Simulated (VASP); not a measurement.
Write the native input for VASP 6.6.1 that does the following.

```
Task                    : density of states
Functional              : PBE
Potentials or basis     : VASP PAW PBE potentials, release 64 (Co)
Cutoff                  : 520 eV
k mesh                  : 21 × 21 × 21
Occupations             : fermi-dirac, width 0.05 eV
Spin                    : no spin polarisation
Dipole correction       : no
k mesh for the DOS      : 32 × 32 × 32
Occupations for the DOS : tetrahedron
Further INCAR settings  : ALGO = Normal; EDIFF = 1e-07
```

Crystal: Co.

```
CELL_PARAMETERS angstrom
-1.38148 1.38148 1.38148
1.38148 -1.38148 1.38148
1.38148 1.38148 -1.38148
ATOMIC_POSITIONS crystal
Co 0.00000 0.00000 0.00000
```

The input as run:

POSCAR

```
Co
1.0
   -1.3814792932      1.3814792932      1.3814792932
    1.3814792932     -1.3814792932      1.3814792932
    1.3814792932      1.3814792932     -1.3814792932
Co
1
Direct
    0.0000000000      0.0000000000      0.0000000000
```

INCAR.step1

```
PREC     = Accurate       # precision mode
ENCUT    = 520            # plane-wave cutoff, eV
EDIFF    = 1E-7           # SCF threshold, eV
ISMEAR   = -1             # smearing method
SIGMA    = 0.05           # smearing width, eV
LREAL    = False          # projectors in reciprocal space
LASPH    = True           # aspherical terms in the spheres
NELM     = 60             # most SCF steps
ALGO     = Normal         # electronic algorithm
ISIF     = 2              # what is computed and relaxed
LWAVE    = False          # write WAVECAR
LCHARG   = True           # write CHGCAR
LMAXMIX  = 4              # l up to which the mixer works
GGA      = PE             # functional
NBANDS   = 10             # bands
```

KPOINTS.step1

```
Automatic mesh
0
Gamma
  21 21 21
```

INCAR.step2

```
PREC     = Accurate       # precision mode
ENCUT    = 520            # plane-wave cutoff, eV
EDIFF    = 1E-7           # SCF threshold, eV
ISMEAR   = -5             # smearing method
SIGMA    = 0.05           # smearing width, eV
LREAL    = False          # projectors in reciprocal space
LASPH    = True           # aspherical terms in the spheres
NELM     = 60             # most SCF steps
ALGO     = Normal         # electronic algorithm
ISIF     = 2              # what is computed and relaxed
LWAVE    = False          # write WAVECAR
LCHARG   = False          # write CHGCAR
LMAXMIX  = 4              # l up to which the mixer works
GGA      = PE             # functional
LORBIT   = 11             # projections on sites
NEDOS    = 1001           # points of the DOS
ICHARG   = 11             # starting density
```

KPOINTS.step2

```
Automatic mesh
0
Gamma
  32 32 32
```

Potentials or basis: VASP PAW PBE potentials, release 64 (Co).

Run with:

```sh
$ cat potpaw_PBE.64/Co/POTCAR > POTCAR
$ cp INCAR.step1 INCAR
$ cp KPOINTS.step1 KPOINTS
$ mpirun -np 1 vasp_std > vasp.out
$ cp INCAR.step2 INCAR
$ cp KPOINTS.step2 KPOINTS
$ mpirun -np 1 vasp_std > vasp.out
```

It gave:

The valence electrons inside the program's atomic spheres are Co 8.33.

Caveat: the run has no spin polarisation.

Wall time 89 s on 1 thread of AMD EPYC 7R43 64-Core Processor (Zen 3) (shared host), peak memory 0.21 GiB.
